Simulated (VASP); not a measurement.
# Ni (Fm-3m) in VASP: further runs, part 2 of 2

VASP 6.6.1. Earlier steps stand in the parts before.

## Step 3: Single point, PBE, collinear spin, ferromagnetic start

INCAR reads:

```
ALGO     = Normal         # electronic algorithm
EDIFF    = 1E-6           # SCF threshold, eV
ENCUT    = 600            # plane-wave cutoff, eV
GGA      = PE             # functional
GGA_COMPAT= F            
ISIF     = 2              # what is computed and relaxed
ISMEAR   = -1             # smearing method
ISPIN    = 2              # spin polarisation
LASPH    = T              # aspherical terms in the spheres
LCHARG   = T              # write CHGCAR
LELF     = T              # ELF
LMAXMIX  = 4              # l up to which the mixer works
LORBIT   = 11             # projections on sites
LREAL    = F              # projectors in reciprocal space
LVHAR    = T            
LWAVE    = F              # write WAVECAR
MAGMOM   = 2              # initial moments
NBANDS   = 15             # bands
NELM     = 200            # most SCF steps
PREC     = Accurate       # precision mode
SIGMA    = 0.05           # smearing width, eV
```

KPOINTS reads:

```
k-points
0
Gamma
  12 12 12
```

POSCAR reads:

```
Ni
1.0
    0.0000000000      1.7694000000      1.7694000000
    1.7694000000      0.0000000000      1.7694000000
    1.7694000000      1.7694000000      0.0000000000
Ni
1
Direct
    0.0000000000      0.0000000000      0.0000000000
```

Potentials or basis: VASP PAW PBE potentials, release 64 (Ni).

Run with:

```console
$ cat potpaw_PBE.64/Ni/POTCAR > POTCAR
$ mpirun -np 1 vasp_std > vasp.out
```

OUTCAR:

```text
EDIFF = 1E-6
   ENCUT = 600
   GGA = PE
   ISIF = 2
   ISMEAR = -1
   ISPIN = 2
   LASPH = T
   LORBIT = 11
   LREAL = F
   NELM = 200
   PREC = Accurate

 ion  position               nearest neighbor table
   1  0.000  0.000  0.000-

  LATTYP: Found a face centered cubic cell.
 ALAT       =     3.5388000000

  Lattice vectors:

 A1 = (   0.0000000000,   1.7694000000,   1.7694000000)
 A2 = (   1.7694000000,   0.0000000000,   1.7694000000)
 A3 = (   1.7694000000,   1.7694000000,   0.0000000000)

Analysis of symmetry for initial positions (statically):
=====================================================================
 Subroutine PRICEL returns:
 Original cell was already a primitive cell.

 Routine SETGRP: Setting up the symmetry group for a
 face centered cubic supercell.

 Subroutine GETGRP returns: Found 48 space group operations
 (whereof 48 operations were pure point group operations)
 out of a pool of 48 trial point group operations.

The static configuration has the point symmetry O_h .

Analysis of symmetry for dynamics (positions and initial velocities):
=====================================================================
 Subroutine PRICEL returns:
 Original cell was already a primitive cell.

 Routine SETGRP: Setting up the symmetry group for a
 face centered cubic supercell.

 Subroutine GETGRP returns: Found 48 space group operations
 (whereof 48 operations were pure point group operations)
 out of a pool of 48 trial point group operations.

The dynamic configuration has the point symmetry O_h .

Analysis of structural, dynamic, and magnetic symmetry:
=====================================================================
 Subroutine PRICEL returns:
 Original cell was already a primitive cell.

 Routine SETGRP: Setting up the symmetry group for a
 face centered cubic supercell.

 Subroutine GETGRP returns: Found 48 space group operations
 (whereof 48 operations were pure point group operations)
 out of a pool of 48 trial point group operations.

The overall configuration has the point symmetry O_h .

 Subroutine INISYM returns: Found 48 space group operations
 (whereof 48 operations are pure point group operations),
 and found     1 'primitive' translations

----------------------------------------------------------------------------------------

                                     Primitive cell

  volume of cell :      11.0792

  direct lattice vectors                    reciprocal lattice vectors
     0.000000000  1.769400000  1.769400000    -0.282581666  0.282581666  0.282581666
     1.769400000  0.000000000  1.769400000     0.282581666 -0.282581666  0.282581666
     1.769400000  1.769400000  0.000000000     0.282581666  0.282581666 -0.282581666

  length of vectors
     2.502309477  2.502309477  2.502309477     0.489445803  0.489445803  0.489445803

  position of ions in fractional coordinates (direct lattice)
     0.000000000  0.000000000  0.000000000

  ion indices of the primitive-cell ions
   primitive index   ion index
                 1           1

----------------------------------------------------------------------------------------

 KPOINTS: k-points

Automatic generation of k-mesh.
 Grid dimensions read from file:
 generate k-points for:   12   12   12

 Generating k-lattice:

  Cartesian coordinates                     Fractional coordinates (reciprocal lattice)
[... 65 lines left out ...]
   NFREE  =      0    steps in history (QN), initial steepest desc. (CG)
   ISIF   =      2    stress and relaxation
   ISYM   =      2    0-nonsym 1-usesym 2-fastsym
   POTIM  = 0.5000    time-step for ionic-motion
   TEBEG  =    0.0;   TEEND  =   0.0 temperature during run
   PSTRESS=    0.0 pullay stress
   NELECT =      10.0000    total number of electrons
   NUPDOWN=      -1.0000    fix difference up-down
   EMIN   =  10.00;   EMAX   =-10.00  energy-range for DOS
   EFERMI =   0.00;   METHOD = LEGACY
   ISMEAR =    -1;   SIGMA  =   0.05  broadening in eV -4-tet -1-fermi 0-gaus
   EFERMI_NEDOS =   21; number of points for ismear=-14 and -15
   IALGO  =     38    algorithm
   IMIX   =      4    mixing-type and parameters
     AMIX     =   0.40;   BMIX     =  1.00
     AMIX_MAG =   1.60;   BMIX_MAG =  1.00
  volume/ion in A,a.u.               =      11.08        74.77
  Fermi-wavevector in a.u.,A,eV,Ry     =   1.582118  2.989769 34.056697  2.503097
  Thomas-Fermi vector in A             =   2.682090
   LORBIT       =     11    0 simple, 1 ext, 2 COOP (PROOUT), +10 PAW based schemes
   GGA     = PE    functional components
   LHFCALC =     F    Hartree Fock is set to
   AEXX    =    0.0000 exact exchange contribution
   IVDW    =     0    specifies the selected vdW correction
   LEPSILON=     F    determine dielectric tensor
   LRPA    =     F    only Hartree local field effects (RPA)
 spin polarized calculation
  energy-cutoff  :      600.00
  volume of cell :       11.08
 maximum number of plane-waves:       380
   NGX =  9   NGY =  9   NGZ =  9

 number of electron      10.0000009 magnetization       0.6790183

 Free energy of the ion-electron system (eV)
  ---------------------------------------------------
  ext. energy  EPLUGINS =         0.00000000
  ---------------------------------------------------
  free energy    TOTEN  =        -5.47460942 eV

  energy without entropy =       -5.46041749  energy(sigma->0) =       -5.46751346

 E-fermi :   9.1176     XC(G=0): -13.1499

 val. band max:        9.1120738573   @ k =  -0.1667   0.1667   0.0000
 cond. band min:       9.1419425291   @ k =   0.5000   0.1667   0.0833
 fundamental gap:      0.0298686718
 Fermi energy:         9.1175535390

 spin component 1

 k-point     1 :       0.0000    0.0000    0.0000
  band No.  band energies     occupation
      1       0.2367      1.00000
      2       6.6929      1.00000
      3       6.6929      1.00000
      4       6.6929      1.00000
      5       7.8431      1.00000
      6       7.8431      1.00000
      7      32.6964      0.00000
      8      36.4073      0.00000
      9      36.4073      0.00000
     10      36.4073      0.00000
     11      39.2829      0.00000
     12      39.2829      0.00000
     13      39.2829      0.00000
     14      42.3006      0.00000
[... 403 lines left out ...]
      4       7.0822      1.00000
      5       8.3395      1.00000
      6      11.2575      0.00000
      7      15.1360      0.00000
      8      25.6604      0.00000
      9      30.3644      0.00000
     10      31.6149      0.00000
     11      40.6649      0.00000
     12      41.1799      0.00000
     13      48.0015      0.00000
     14      50.6797      0.00000
     15      51.8897      0.00000

 [... further k-points ...]

 spin component 2

 k-point     1 :       0.0000    0.0000    0.0000
  band No.  band energies     occupation
      1       0.2016      1.00000
      2       7.5051      1.00000
      3       7.5051      1.00000
      4       7.5051      1.00000
      5       8.4812      1.00000
      6       8.4812      1.00000
      7      32.5203      0.00000
      8      36.3946      0.00000
      9      36.3946      0.00000
     10      36.3946      0.00000
     11      39.3912      0.00000
     12      39.3913      0.00000
     13      39.3913      0.00000
     14      42.1738      0.00000
[... 403 lines left out ...]
      4       7.7497      1.00000
      5       9.1674      0.26958
      6      11.5936      0.00000
      7      15.5140      0.00000
      8      25.7392      0.00000
      9      30.4457      0.00000
     10      31.6161      0.00000
     11      40.7093      0.00000
     12      41.1532      0.00000
     13      48.1000      0.00000
     14      50.8117      0.00000
     15      51.9778      0.00000

 [... further k-points ...]
[... 5 lines left out ...]
  --------------------------------------------------------------------------------------
  -------------------------------------------------------------------------------------
  Total       -0.2051294     -0.2051294     -0.2051294      0.0000000      0.0000000     -0.0000000
  in kB      -29.6640517    -29.6640517    -29.6640517      0.0000000      0.0000000     -0.0000000
  external PRESSURE =     -29.6640517 kB  Pullay stress =       0.0000000 kB

 VOLUME and BASIS-vectors are now :
 -----------------------------------------------------------------------------
  energy-cutoff  :      600.00
  volume of cell :       11.08
      direct lattice vectors                 reciprocal lattice vectors
     0.000000000  1.769400000  1.769400000    -0.282581666  0.282581666  0.282581666
     1.769400000  0.000000000  1.769400000     0.282581666 -0.282581666  0.282581666
     1.769400000  1.769400000  0.000000000     0.282581666  0.282581666 -0.282581666

 POSITION                                       TOTAL-FORCE (eV/Angst)
 -----------------------------------------------------------------------------------
      0.00000      0.00000      0.00000        -0.000000     -0.000000     -0.000000
 -----------------------------------------------------------------------------------
    total drift:                                0.000000      0.000000      0.000000

  FREE ENERGIE OF THE ION-ELECTRON SYSTEM (eV)
  ---------------------------------------------------
  free  energy   TOTEN  =        -5.4746094250 eV

  energy  without entropy=       -5.4604174907  energy(sigma->0) =       -5.46751346

 total charge

# of ion       s       p       d       tot
------------------------------------------
    1        0.492   0.483   8.302   9.277

 magnetization (x)

# of ion       s       p       d       tot
------------------------------------------
    1       -0.006  -0.026   0.724   0.693
```

Run time: 32 s. Hardware: 1 thread of Intel Xeon (Emerald Rapids), shared host; peak memory 0.14 GiB.

What came out:

```
Free energy                                           : -5.4746 eV
Pressure                                              : -3.0 GPa
Net moment                                            : 0.68 μB per cell
Site moments                                          : Ni +0.69 μB
Valence electrons inside the program's atomic spheres : Ni 9.28
```
